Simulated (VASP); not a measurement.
# SnCl2O in VASP: single point with PBE+D3(BJ)

Aim: the single point of SnCl2O with PBE+D3(BJ).

Program: VASP 6.6.1. These are calculated values, not measurements. Logs are shortened: lines on timing, memory, paths and dates and some standing lists are left out, and cuts for length are marked.

**1. The cell of the first run**

The cell holds a sheet with vacuum, 8 atoms: a = 3.295 Å, b = 3.517 Å, c = 24.000 Å, α = 90.00°, β = 90.00°, γ = 90.00°.

**2. Single point, PBE+D3(BJ)**

The input, INCAR:

```
PREC = Accurate
ENCUT = 520
EDIFF = 1E-6
ISMEAR = 0
SIGMA = 0.1
LREAL = F
LASPH = T
NELM = 60
ALGO = Normal
ISIF = 2
LWAVE = F
LCHARG = T
LDIPOL = T
IDIPOL = 3
DIPOL = 0.5 0.5 0.500
GGA = PE
IVDW = 12
LELF = T
LVHAR = T
LVACPOTAV = T
NBANDS = 44
```

The input, KPOINTS:

```
regular mesh
0
Gamma
  6 6 1
```

The input, POSCAR:

```
SnCl2O
1.0
    3.2949276100      0.0000000000      0.0000000000
    0.0000000000      3.5173855000      0.0000000000
    0.0000000000      0.0000000000     24.0000000000
Sn Cl O
2 4 2
Direct
    0.0000000000      0.0620032500      0.3732701100
    0.0000000000      0.0620032500      0.6267298900
    0.5000000000      0.0045470000      0.4381250000
    0.5000000000      0.0045470000      0.3084152300
    0.5000000000      0.0045470000      0.6915847700
    0.5000000000      0.0045470000      0.5618750000
    0.0000000000      0.5135880100      0.3732701100
    0.0000000000      0.5135880100      0.6267298900
```

Potentials or basis: VASP PAW PBE potentials, release 64 (Sn_d, Cl, O).

The run is started by

```sh
> cat potpaw_PBE.64/Sn_d/POTCAR potpaw_PBE.64/Cl/POTCAR potpaw_PBE.64/O/POTCAR > POTCAR
> mpirun -np 1 vasp_std > vasp.out
```

OUTCAR:

```text
PREC = Accurate
   ENCUT = 520
   EDIFF = 1E-6
   ISMEAR = 0
   LREAL = F
   LASPH = T
   NELM = 60
   ISIF = 2
   GGA = PE
   IVDW = 12
 IVDW          = 12

 ion  position               nearest neighbor table
   1  0.000  0.062  0.373-   7 1.59   7 1.93   4 2.28   4 2.28   3 2.28   3 2.28
   2  0.000  0.062  0.627-   8 1.59   8 1.93   5 2.28   5 2.28   6 2.28   6 2.28
   3  0.500  0.005  0.438-   1 2.28   1 2.28
   4  0.500  0.005  0.308-   1 2.28   1 2.28
   5  0.500  0.005  0.692-   2 2.28   2 2.28
   6  0.500  0.005  0.562-   2 2.28   2 2.28
   7  0.000  0.514  0.373-   1 1.59   1 1.93
   8  0.000  0.514  0.627-   2 1.59   2 1.93

  LATTYP: Found a simple orthorhombic cell.
 ALAT       =     3.2949276100
 B/A-ratio  =     1.0675152587
 C/A-ratio  =     7.2839233029

  Lattice vectors:

 A1 = (   3.2949276100,   0.0000000000,   0.0000000000)
 A2 = (   0.0000000000,   3.5173855000,   0.0000000000)
 A3 = (   0.0000000000,   0.0000000000,  24.0000000000)

Analysis of symmetry for initial positions (statically):
=====================================================================
 Subroutine PRICEL returns:
 Original cell was already a primitive cell.

 Routine SETGRP: Setting up the symmetry group for a
 simple orthorhombic supercell.

 Subroutine GETGRP returns: Found  4 space group operations
 (whereof  4 operations were pure point group operations)
 out of a pool of  8 trial point group operations.

The static configuration has the point symmetry C_2v.

Analysis of symmetry for dynamics (positions and initial velocities):
=====================================================================
 Subroutine PRICEL returns:
 Original cell was already a primitive cell.

 Routine SETGRP: Setting up the symmetry group for a
 simple orthorhombic supercell.

 Subroutine GETGRP returns: Found  4 space group operations
 (whereof  4 operations were pure point group operations)
 out of a pool of  8 trial point group operations.

The dynamic configuration has the point symmetry C_2v.

 Subroutine INISYM returns: Found  4 space group operations
 (whereof  4 operations are pure point group operations),
 and found     1 'primitive' translations

----------------------------------------------------------------------------------------

                                     Primitive cell

  volume of cell :     278.1487

  direct lattice vectors                    reciprocal lattice vectors
     3.294927610  0.000000000  0.000000000     0.303496804  0.000000000  0.000000000
     0.000000000  3.517385500  0.000000000     0.000000000  0.284302076  0.000000000
     0.000000000  0.000000000 24.000000000     0.000000000  0.000000000  0.041666667

  length of vectors
     3.294927610  3.517385500 24.000000000     0.303496804  0.284302076  0.041666667

  position of ions in fractional coordinates (direct lattice)
     0.000000000  0.062003250  0.373270110
     0.000000000  0.062003250  0.626729890
     0.500000000  0.004547000  0.438125000
     0.500000000  0.004547000  0.308415230
     0.500000000  0.004547000  0.691584770
     0.500000000  0.004547000  0.561875000
     0.000000000  0.513588010  0.373270110
     0.000000000  0.513588010  0.626729890

  ion indices of the primitive-cell ions
   primitive index   ion index
                 1           1
                 2           2
                 3           3
                 4           4
                 5           5
                 6           6
                 7           7
                 8           8

----------------------------------------------------------------------------------------

 KPOINTS: regular mesh

Automatic generation of k-mesh.
 Grid dimensions read from file:
 generate k-points for:    6    6    1

 Generating k-lattice:

  Cartesian coordinates                     Fractional coordinates (reciprocal lattice)
     0.050582801  0.000000000  0.000000000     0.166666667  0.000000000  0.000000000
     0.000000000  0.047383679  0.000000000     0.000000000  0.166666667  0.000000000
     0.000000000  0.000000000  0.041666667     0.000000000  0.000000000  1.000000000

  Length of vectors
     0.050582801  0.047383679  0.041666667

  Shift w.r.t. Gamma in fractional coordinates (k-lattice)
     0.000000000  0.000000000  0.000000000

 Subroutine IBZKPT returns following result:
 ===========================================

 Found     16 irreducible k-points:

 Following reciprocal coordinates:
            Coordinates               Weight
  0.000000  0.000000  0.000000      1.000000
  0.166667  0.000000  0.000000      2.000000
  0.333333  0.000000  0.000000      2.000000
  0.500000  0.000000  0.000000      1.000000
  0.000000  0.166667  0.000000      2.000000
  0.166667  0.166667  0.000000      4.000000
[... 8 lines left out ...]
  0.333333  0.500000  0.000000      2.000000
  0.500000  0.500000  0.000000      1.000000
   k-points           NKPTS =     16   k-points in BZ     NKDIM =     16   number of bands    NBANDS=     44
   number of dos      NEDOS =    301   number of ions     NIONS =      8
   total plane-waves  NPLWV = 141120
   dimension x,y,z NGX =    28 NGY =   28 NGZ =  180
   dimension x,y,z NGXF=    56 NGYF=   56 NGZF=  360
   ions per type =               2   4   2
   NGX,Y,Z   is equivalent  to a cutoff of  14.13, 13.23, 12.47 a.u.
   NGXF,Y,Z  is equivalent  to a cutoff of  28.25, 26.47, 24.94 a.u.
 SYSTEM =  unknown system
   PREC   = accura    normal or accurate (medium, high low for compatibility)
   ISTART =      0    job   : 0-new  1-cont  2-samecut
   ICHARG =      2    charge: 1-file 2-atom 10-const
   ISPIN  =      1    spin polarized calculation?
   LNONCOLLINEAR =      F non collinear calculations
   LSORBIT =      F    spin-orbit coupling
   LASPH  =      T    aspherical Exc in radial PAW
   ENCUT  =  520.0 eV  38.22 Ry    6.18 a.u.   6.13  6.54 44.62*2*pi/ulx,y,z
   NELM   =     60;   NELMIN=  2; NELMDL= -5     # of ELM steps
   EDIFF  = 0.1E-05   stopping-criterion for ELM
   LREAL  =      F    real-space projection
   EDIFFG = 0.1E-04   stopping-criterion for IOM
   NSW    =      0    number of steps for IOM
   IBRION =     -1    ionic relax: 0-MD 1-quasi-New 2-CG
   NFREE  =      0    steps in history (QN), initial steepest desc. (CG)
   ISIF   =      2    stress and relaxation
   ISYM   =      2    0-nonsym 1-usesym 2-fastsym
   POTIM  = 0.5000    time-step for ionic-motion
   TEBEG  =    0.0;   TEEND  =   0.0 temperature during run
   PSTRESS=    0.0 pullay stress
   NELECT =      68.0000    total number of electrons
   NUPDOWN=      -1.0000    fix difference up-down
   EMIN   =  10.00;   EMAX   =-10.00  energy-range for DOS
   EFERMI =   0.00;   METHOD = LEGACY
   ISMEAR =     0;   SIGMA  =   0.10  broadening in eV -4-tet -1-fermi 0-gaus
   EFERMI_NEDOS =   21; number of points for ismear=-14 and -15
   IALGO  =     38    algorithm
   IMIX   =      4    mixing-type and parameters
     AMIX     =   0.40;   BMIX     =  1.00
     AMIX_MAG =   1.60;   BMIX_MAG =  1.00
  volume/ion in A,a.u.               =      34.77       234.63
  Fermi-wavevector in a.u.,A,eV,Ry     =   1.023651  1.934421 14.257032  1.047862
  Thomas-Fermi vector in A             =   2.157396
   LORBIT       =      0    0 simple, 1 ext, 2 COOP (PROOUT), +10 PAW based schemes
   GGA     = PE    functional components
   LHFCALC =     F    Hartree Fock is set to
   AEXX    =    0.0000 exact exchange contribution
   IVDW    =    12    specifies the selected vdW correction
   LEPSILON=     F    determine dielectric tensor
   LRPA    =     F    only Hartree local field effects (RPA)
 non-spin polarized calculation
 Gauss-broadening in eV      SIGMA  =   0.10
  energy-cutoff  :      520.00
  volume of cell :      278.15
 maximum number of plane-waves:      7548
 NGX is ok and might be reduce to    28
   NGX = 13   NGY = 13   NGZ = 89

 number of electron      67.9999995 magnetization

 dipolmoment           0.000000      0.000000      0.000000 electrons x Angstroem

 Free energy of the ion-electron system (eV)
  ---------------------------------------------------
  ext. energy  EPLUGINS =         0.00000000
  ---------------------------------------------------
  free energy    TOTEN  =       -23.44826671 eV

  energy without entropy =      -23.44826671  energy(sigma->0) =      -23.44826671

 E-fermi :  -0.8835     XC(G=0):  -5.2435

 val. band max:       -1.3404456938   @ k =   0.0000   0.5000   0.0000
 cond. band min:       2.5291244277   @ k =   0.5000   0.0000   0.0000
 fundamental gap:      3.8695701215
 Fermi energy:        -0.8834869735

 k-point     1 :       0.0000    0.0000    0.0000
  band No.  band energies     occupation
      1     -24.0690      2.00000
      2     -24.0690      2.00000
      3     -21.5842      2.00000
      4     -21.5842      2.00000
      5     -21.5017      2.00000
      6     -21.5017      2.00000
[... 36 lines left out ...]
     43       6.9437      0.00000
     44       7.1728      0.00000

 k-point     2 :       0.1667    0.0000    0.0000
  band No.  band energies     occupation
      1     -24.0591      2.00000
      2     -24.0590      2.00000
      3     -21.7019      2.00000
      4     -21.7008      2.00000
      5     -21.4453      2.00000
      6     -21.4453      2.00000
[... 36 lines left out ...]
     43       7.3396      0.00000
     44       7.4313      0.00000

 k-point     3 :       0.3333    0.0000    0.0000
  band No.  band energies     occupation
      1     -24.0393      2.00000
      2     -24.0393      2.00000
      3     -21.9120      2.00000
      4     -21.9096      2.00000
      5     -21.3398      2.00000
      6     -21.3397      2.00000
[... 600 lines left out ...]
     43       7.8256      0.00000
     44       7.9997      0.00000

 k-point    16 :       0.5000    0.5000    0.0000
  band No.  band energies     occupation
      1     -22.8852      2.00000
      2     -22.8852      2.00000
      3     -21.9924      2.00000
      4     -21.9898      2.00000
      5     -21.3471      2.00000
      6     -21.3470      2.00000
[... 36 lines left out ...]
     43       7.9952      0.00000
     44       8.4523      0.00000

------------------------ aborting loop because EDIFF is reached ----------------------------------------

 Edisp (eV)   -1.74289

 E8    (eV) :    -0.6932

  FORCE on cell =-STRESS in cart. coord.  units (eV):
  Direction    XX          YY          ZZ          XY          YZ          ZX
  --------------------------------------------------------------------------------------
  -------------------------------------------------------------------------------------
  Total      39.78451    68.68264    36.01951     0.00000     0.00000     0.00000
  in kB     229.16461   395.62201   207.47761     0.00000     0.00000     0.00000
  external pressure =      277.42 kB  Pullay stress =        0.00 kB

 VOLUME and BASIS-vectors are now :
 -----------------------------------------------------------------------------
  energy-cutoff  :      520.00
  volume of cell :      278.15
      direct lattice vectors                 reciprocal lattice vectors
     3.294927610  0.000000000  0.000000000     0.303496804  0.000000000  0.000000000
     0.000000000  3.517385500  0.000000000     0.000000000  0.284302076  0.000000000
     0.000000000  0.000000000 24.000000000     0.000000000  0.000000000  0.041666667

 POSITION                                       TOTAL-FORCE (eV/Angst)
 -----------------------------------------------------------------------------------
      0.00000      0.21809      8.95848        -0.000000    -15.225724     -0.013069
      0.00000      0.21809     15.04152        -0.000000    -15.225724      0.013069
      1.64746      0.01599     10.51500        -0.000000     -0.475762      4.982420
      1.64746      0.01599      7.40197        -0.000000     -0.480685     -5.554634
      1.64746      0.01599     16.59803         0.000000     -0.480685      5.554634
      1.64746      0.01599     13.48500        -0.000000     -0.475762     -4.982420
      0.00000      1.80649      8.95848         0.000000     16.182170      0.032589
      0.00000      1.80649     15.04152         0.000000     16.182170     -0.032589
 -----------------------------------------------------------------------------------
    total drift:                               -0.000000      0.000348     -0.000001

  FREE ENERGIE OF THE ION-ELECTRON SYSTEM (eV)
  ---------------------------------------------------
  free  energy   TOTEN  =       -25.1911608813 eV

  energy  without entropy=      -25.1911608813  energy(sigma->0) =      -25.19116088

 vacuum level on the upper side and lower side of the slab         5.482         5.482
```

Run time: 3.5 min. Hardware: 1 thread of Intel Xeon 6975P-C (Granite Rapids), shared host; peak memory 0.45 GiB.

What came out:

- Free energy: -25.1912 eV
- Largest force: 16.182 eV/Å
- Band gap on the k mesh: 3.87 eV (least direct gap 4.71 eV)
- Dispersion energy per atom: -0.218 eV

Forces on the atoms (eV/Å):
```
Sn    0.000 -15.226  -0.013
Sn    0.000 -15.226   0.013
Cl    0.000  -0.476   4.982
Cl    0.000  -0.481  -5.555
Cl    0.000  -0.481   5.555
Cl    0.000  -0.476  -4.982
O     0.000  16.182   0.033
O     0.000  16.182  -0.033
```

Caveat: spin-orbit coupling is left out, which moves the levels of the heavy elements.
